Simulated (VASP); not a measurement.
# BeSe2 (P-6m2) in VASP: a series of runs

BeSe2 is run at these levels: PBE; tasks: relaxation of cell and atoms.

Everything below comes from runs of VASP 6.6.1. Logs are shortened: lines on timing, memory, paths and dates and some standing lists are left out, and cuts for length are marked.

## Step 1: The cell of the first run

Symmetry: P-6m2, No. 187, hexagonal system. The conventional cell has a = 3.426 Å, b = 3.426 Å, c = 6.257 Å, α = 90.00°, β = 90.00°, γ = 120.00°. Be (site symmetry -6m2) has 6 Se at 2.70 Å and 6 Be at 3.43 Å within 3.6 Å. Within 3.5 Å of Se (site symmetry 3m) lie 7 Se at 2.57 to 3.43 Å and 3 Be at 2.70 Å.

The cell was generated, and may not be a known phase.

## Step 2: Relaxation of cell and atoms, PBE

INCAR

```
SYSTEM = BeSe2
ALGO = Normal
EDIFF = 1E-7
EDIFFG = -0.08
ENCUT = 600
GGA = PE
GGA_COMPAT = .FALSE.
IBRION = 2
ISIF = 3
ISMEAR = 0
LASPH = .TRUE.
LCHARG = .FALSE.
LREAL = .FALSE.
LWAVE = .FALSE.
NELM = 120
NELMIN = 4
NSW = 36
PREC = Accurate
SIGMA = 0.2
```

KPOINTS

```
k-points
0
G
  7 7 3
  0 0 0
```

POSCAR

```
BeSe2
1.0
    3.4264956100      0.0000000000      0.0000000000
   -1.7132478100      2.9674322400      0.0000000000
    0.0000000000      0.0000000000      6.2569497700
Be Se
1 2
Direct
    0.3333333300      0.6666666700      0.5000000000
    0.0000000000      0.0000000000      0.7947213200
    0.0000000000      0.0000000000      0.2052786800
```

Potentials or basis: VASP PAW PBE potentials, release 64 (Be, Se).

Launch:

```
$ cat potpaw_PBE.64/Be/POTCAR potpaw_PBE.64/Se/POTCAR > POTCAR
$ mpirun -np 1 vasp_std > vasp.out
```

OUTCAR:

```text
SYSTEM = BeSe2
   EDIFF = 1E-7
   EDIFFG = -0.08
   ENCUT = 600
   GGA = PE
   IBRION = 2
   ISIF = 3
   ISMEAR = 0
   LASPH = .TRUE.
   LREAL = .FALSE.
   NELM = 120
   NELMIN = 4
   NSW = 36
   PREC = Accurate

 ion  position               nearest neighbor table
   1  0.333  0.667  0.500-
   2  0.000  0.000  0.795-   3 2.57
   3  0.000  0.000  0.205-   2 2.57

  LATTYP: Found a hexagonal cell.
 ALAT       =     3.4264956100
 C/A-ratio  =     1.8260492591

  Lattice vectors:

 A1 = (   3.4264956100,   0.0000000000,   0.0000000000)
 A2 = (  -1.7132478100,   2.9674322400,   0.0000000000)
 A3 = (   0.0000000000,   0.0000000000,   6.2569497700)

Analysis of symmetry for initial positions (statically):
=====================================================================
 Subroutine PRICEL returns:
 Original cell was already a primitive cell.

 Routine SETGRP: Setting up the symmetry group for a
 hexagonal supercell.

 Subroutine GETGRP returns: Found 12 space group operations
 (whereof 12 operations were pure point group operations)
 out of a pool of 24 trial point group operations.

The static configuration has the point symmetry D_3h.

Analysis of symmetry for dynamics (positions and initial velocities):
=====================================================================
 Subroutine PRICEL returns:
 Original cell was already a primitive cell.

 Routine SETGRP: Setting up the symmetry group for a
 hexagonal supercell.

 Subroutine GETGRP returns: Found 12 space group operations
 (whereof 12 operations were pure point group operations)
 out of a pool of 24 trial point group operations.

The dynamic configuration has the point symmetry D_3h.

 Subroutine INISYM returns: Found 12 space group operations
 (whereof 12 operations are pure point group operations),
 and found     1 'primitive' translations

----------------------------------------------------------------------------------------

                                     Primitive cell

  volume of cell :      63.6200

  direct lattice vectors                    reciprocal lattice vectors
     3.426495610  0.000000000  0.000000000     0.291843362  0.168495845  0.000000000
    -1.713247810  2.967432240  0.000000000     0.000000000  0.336991688  0.000000000
     0.000000000  0.000000000  6.256949770     0.000000000  0.000000000  0.159822284

  length of vectors
     3.426495610  3.426495609  6.256949770     0.336991688  0.336991688  0.159822284

  position of ions in fractional coordinates (direct lattice)
     0.333333330  0.666666670  0.500000000
     0.000000000  0.000000000  0.794721320
     0.000000000  0.000000000  0.205278680

  ion indices of the primitive-cell ions
   primitive index   ion index
                 1           1
                 2           2
                 3           3

----------------------------------------------------------------------------------------

 KPOINTS: k-points

Automatic generation of k-mesh.
 Grid dimensions read from file:
 generate k-points for:    7    7    3

 Generating k-lattice:

  Cartesian coordinates                     Fractional coordinates (reciprocal lattice)
     0.041691909  0.024070835  0.000000000     0.142857143  0.000000000  0.000000000
     0.000000000  0.048141670  0.000000000     0.000000000  0.142857143  0.000000000
     0.000000000  0.000000000  0.053274095     0.000000000  0.000000000  0.333333333

  Length of vectors
     0.048141670  0.048141670  0.053274095

  Shift w.r.t. Gamma in fractional coordinates (k-lattice)
     0.000000000  0.000000000  0.000000000

 Subroutine IBZKPT returns following result:
 ===========================================

 Found     16 irreducible k-points:

 Following reciprocal coordinates:
            Coordinates               Weight
  0.000000  0.000000  0.000000      1.000000
  0.142857  0.000000  0.000000      6.000000
  0.285714 -0.000000  0.000000      6.000000
  0.428571  0.000000  0.000000      6.000000
  0.142857  0.142857  0.000000      6.000000
  0.285714  0.142857  0.000000     12.000000
[... 8 lines left out ...]
  0.428571  0.142857  0.333333     12.000000
  0.285714  0.285714  0.333333     12.000000
   k-points           NKPTS =     16   k-points in BZ     NKDIM =     16   number of bands    NBANDS=     11
   number of dos      NEDOS =    301   number of ions     NIONS =      3
   total plane-waves  NPLWV =  39200
   dimension x,y,z NGX =    28 NGY =   28 NGZ =   50
   dimension x,y,z NGXF=    56 NGYF=   56 NGZF=  100
   ions per type =               1   2
   NGX,Y,Z   is equivalent  to a cutoff of  13.58, 13.58, 13.28 a.u.
   NGXF,Y,Z  is equivalent  to a cutoff of  27.17, 27.17, 26.57 a.u.
 SYSTEM =  BeSe2
   PREC   = accura    normal or accurate (medium, high low for compatibility)
   ISTART =      0    job   : 0-new  1-cont  2-samecut
   ICHARG =      2    charge: 1-file 2-atom 10-const
   ISPIN  =      1    spin polarized calculation?
   LNONCOLLINEAR =      F non collinear calculations
   LSORBIT =      F    spin-orbit coupling
   LASPH  =      T    aspherical Exc in radial PAW
   ENCUT  =  600.0 eV  44.10 Ry    6.64 a.u.   6.84  6.84 12.50*2*pi/ulx,y,z
   NELM   =    120;   NELMIN=  4; NELMDL= -5     # of ELM steps
   EDIFF  = 0.1E-06   stopping-criterion for ELM
   LREAL  =      F    real-space projection
   EDIFFG = -.8E-01   stopping-criterion for IOM
   NSW    =     36    number of steps for IOM
   IBRION =      2    ionic relax: 0-MD 1-quasi-New 2-CG
   NFREE  =      1    steps in history (QN), initial steepest desc. (CG)
   ISIF   =      3    stress and relaxation
   ISYM   =      2    0-nonsym 1-usesym 2-fastsym
   POTIM  = 0.5000    time-step for ionic-motion
   TEBEG  =    0.0;   TEEND  =   0.0 temperature during run
   PSTRESS=    0.0 pullay stress
   NELECT =      14.0000    total number of electrons
   NUPDOWN=      -1.0000    fix difference up-down
   EMIN   =  10.00;   EMAX   =-10.00  energy-range for DOS
   EFERMI =   0.00;   METHOD = LEGACY
   ISMEAR =     0;   SIGMA  =   0.20  broadening in eV -4-tet -1-fermi 0-gaus
   EFERMI_NEDOS =   21; number of points for ismear=-14 and -15
   IALGO  =     38    algorithm
   IMIX   =      4    mixing-type and parameters
     AMIX     =   0.40;   BMIX     =  1.00
     AMIX_MAG =   1.60;   BMIX_MAG =  1.00
  volume/ion in A,a.u.               =      21.21       143.11
  Fermi-wavevector in a.u.,A,eV,Ry     =   0.988370  1.867749 13.291199  0.976876
  Thomas-Fermi vector in A             =   2.119892
   LORBIT       =      0    0 simple, 1 ext, 2 COOP (PROOUT), +10 PAW based schemes
   GGA     = PE    functional components
   LHFCALC =     F    Hartree Fock is set to
   AEXX    =    0.0000 exact exchange contribution
   IVDW    =     0    specifies the selected vdW correction
   LEPSILON=     F    determine dielectric tensor
   LRPA    =     F    only Hartree local field effects (RPA)
 conjugate gradient relaxation of ions
 non-spin polarized calculation
 Gauss-broadening in eV      SIGMA  =   0.20
  energy-cutoff  :      600.00
  volume of cell :       63.62
 maximum number of plane-waves:      2146
 NGX is ok and might be reduce to    28

--------------------------------------- Ionic step        1  -------------------------------------------

 number of electron      13.9999999 magnetization

 Free energy of the ion-electron system (eV)
  ---------------------------------------------------
  ext. energy  EPLUGINS =         0.00000000
  ---------------------------------------------------
  free energy    TOTEN  =        -9.57699311 eV

  energy without entropy =       -9.52112563  energy(sigma->0) =       -9.54905937

------------------------ aborting loop because EDIFF is reached ----------------------------------------

  FORCE on cell =-STRESS in cart. coord.  units (eV):
  Direction    XX          YY          ZZ          XY          YZ          ZX
  --------------------------------------------------------------------------------------
  -------------------------------------------------------------------------------------
  Total       -1.5815343     -1.5815343     -4.3253936      0.0000000     -0.0000000     -0.0000000
  in kB      -39.8286459    -39.8286458   -108.9287592      0.0000001     -0.0000000     -0.0000000
  external PRESSURE =     -62.8620170 kB  Pullay stress =       0.0000000 kB
[... 92 lines left out ...]
  FREE ENERGIE OF THE ION-ELECTRON SYSTEM (eV)
  ---------------------------------------------------
  free  energy   TOTEN  =       -10.4767464924 eV

  energy  without entropy=      -10.4348873060  energy(sigma->0) =      -10.45581690

 E-fermi :   5.1678     XC(G=0): -10.1501

 val. band max:        5.0643273261   @ k =   0.2857   0.1429   0.3333
 cond. band min:       5.1820431267   @ k =   0.4286   0.0000   0.3333
 fundamental gap:      0.1177158006
 Fermi energy:         5.1677960740

 k-point     1 :       0.0000    0.0000    0.0000
  band No.  band energies     occupation
      1     -10.4716      2.00000
      2      -7.8384      2.00000
      3      -2.4252      2.00000
      4       4.9025      1.93934
      5       4.9025      1.93934
      6       6.9103      0.00000
      7       7.0950      0.00000
      8       7.0950      0.00000
      9      10.2054      0.00000
     10      10.8246      0.00000
     11      10.8246      0.00000
[... 197 lines left out ...]
 k-point    16 :       0.2857    0.2857    0.3333
  band No.  band energies     occupation
      1      -8.1305      2.00000
      2      -6.8777      2.00000
      3      -0.5326      2.00000
      4       0.6145      2.00000
      5       0.7183      2.00000
      6       1.3991      2.00000
      7       2.1544      2.00000
      8       5.5103      0.01543
      9       9.0640      0.00000
     10      10.0446      0.00000
     11      12.4789      0.00000

 E-fermi :   4.7401     XC(G=0):  -9.7199

 val. band max:        4.7266235943   @ k =   0.4286   0.0000   0.0000
 cond. band min:       4.8851522603   @ k =   0.1429   0.1429   0.0000
 fundamental gap:      0.1585286660
 Fermi energy:         4.7400503504

 k-point     1 :       0.0000    0.0000    0.0000
  band No.  band energies     occupation
      1     -11.1686      2.00000
      2      -8.0691      2.00000
      3      -2.5020      2.00000
      4       3.1857      2.00000
      5       3.1857      2.00000
      6       5.8826      0.00000
      7       5.8826      0.00000
      8       6.8664      0.00000
      9       8.0929      0.00000
     10       9.3538      0.00000
     11       9.3538      0.00000
[... 197 lines left out ...]
 k-point    16 :       0.2857    0.2857    0.3333
  band No.  band energies     occupation
      1      -9.4273      2.00000
      2      -7.3986      2.00000
      3      -1.4752      2.00000
      4      -0.4302      2.00000
      5       0.4330      2.00000
      6       0.7641      2.00000
      7       1.9311      2.00000
      8       5.3017      0.00007
      9       9.1877      0.00000
     10      10.0637      0.00000
     11      12.2283      0.00000

[... ionic steps 4 to 7 ...]

--------------------------------------- Ionic step        8  -------------------------------------------

 number of electron      14.0000000 magnetization

------------------------ aborting loop because EDIFF is reached ----------------------------------------

  FORCE on cell =-STRESS in cart. coord.  units (eV):
  Direction    XX          YY          ZZ          XY          YZ          ZX
  --------------------------------------------------------------------------------------
  -------------------------------------------------------------------------------------
  Total        0.1344567      0.1344567     -0.1457123     -0.0000000      0.0000000      0.0000000
  in kB        3.6251042      3.6251042     -3.9285682     -0.0000000      0.0000000      0.0000000
  external PRESSURE =       1.1072134 kB  Pullay stress =       0.0000000 kB
[... 59 lines left out ...]
  energy  without entropy=      -10.9040985595  energy(sigma->0) =      -10.91918930

--------------------------------------- Ionic step       10  -------------------------------------------

 number of electron      14.0000002 magnetization

 Free energy of the ion-electron system (eV)
  ---------------------------------------------------
  ext. energy  EPLUGINS =         0.00000000
  ---------------------------------------------------
  free energy    TOTEN  =       -10.93537472 eV

  energy without entropy =      -10.90539164  energy(sigma->0) =      -10.92038318

 E-fermi :   3.8010     XC(G=0):  -9.3237

 val. band max:        3.7475781327   @ k =   0.4286   0.0000   0.0000
 cond. band min:       3.9028842920   @ k =   0.1429   0.1429   0.0000
 fundamental gap:      0.1553061594
 Fermi energy:         3.8009542140

 k-point     1 :       0.0000    0.0000    0.0000
  band No.  band energies     occupation
      1     -11.4624      2.00000
      2      -8.6906      2.00000
      3      -2.7834      2.00000
      4       2.3028      2.00000
      5       2.3028      2.00000
      6       4.7355      0.00000
      7       4.7355      0.00000
      8       5.7415      0.00000
      9       6.7513      0.00000
     10       8.4002      0.00000
     11       8.4002      0.00000
[... 238 lines left out ...]
  FREE ENERGIE OF THE ION-ELECTRON SYSTEM (eV)
  ---------------------------------------------------
  free  energy   TOTEN  =       -10.9353747193 eV

  energy  without entropy=      -10.9053916448  energy(sigma->0) =      -10.92038318

 reached required accuracy - stopping structural energy minimisation
```

Wall time 4.1 min (1 thread of Intel Xeon 8481C, shared host); peak memory 0.2 GiB.

Results:

| Item | Value |
| --- | --- |
| Free energy | -10.9354 eV |
| Relaxed volume | 20.12 Å³/atom |
| Relaxed cell | a = 3.527 Å, b = 3.527 Å, c = 5.600 Å, α = 90.00°, β = 90.00°, γ = 120.00° |
| Space group after relaxing (to 0.1 Å) | P-6m2 (No. 187) |
| Energy gained by relaxing | 452.8 meV/atom |
| Ionic steps | 10 |
| Pressure after relaxing | 0.0 GPa |
| Largest force after relaxing | 0.050 eV/Å |
| Band gap on the k mesh | zero (bands 7 and 8 overlap by 1.14 eV) |

Forces on the atoms (eV/Å):
```
Be   0.000  0.000  0.000
Se   0.000  0.000 -0.050
Se   0.000  0.000  0.050
```

Stress tensor (GPa, compression positive):
```
-0.33  0.00  0.00
 0.00 -0.33  0.00
 0.00  0.00  0.62
```

Step by step:
```
step  energy change (eV)  largest force (eV/Å)  pressure (GPa)  volume (Å³)
   1              0.0000                2.3445           -6.29        63.62
   2             -0.7256                2.0932           -0.14        56.22
   3             -0.8998                0.9653           11.76        49.75
   4             -0.9197                1.3719            7.85        51.34
   5             -1.2711                0.3036            6.08        54.92
   6             -1.2718                0.4287            6.18        55.13
   7             -1.3221                0.5732           -2.87        62.37
   8             -1.3526                0.2336            0.11        59.43
   9             -1.3573                0.1298            0.02        59.95
  10             -1.3584                0.0496           -0.01        60.35
```

Final structure:
```cif
data_structure
_symmetry_space_group_name_H-M 'P 1'
_symmetry_Int_Tables_number 1
_cell_length_a 3.5275
_cell_length_b 3.5275
_cell_length_c 5.6001
_cell_angle_alpha 90.000
_cell_angle_beta 90.000
_cell_angle_gamma 120.000
_cell_volume 60.35
loop_
_atom_site_label
_atom_site_type_symbol
_atom_site_fract_x
_atom_site_fract_y
_atom_site_fract_z
_atom_site_occupancy
Be1 Be 0.33333 0.66667 0.50000 1
Se1 Se 0.00000 0.00000 0.73380 1
Se2 Se 0.00000 0.00000 0.26620 1
```

Caveat: the relaxation stopped at a loose force limit of 0.08 eV/Å, so its end isn't a converged minimum.

[end of part 1 of 2]

The gap in the log of VASP goes by the Fermi energy; the results here count the filled bands.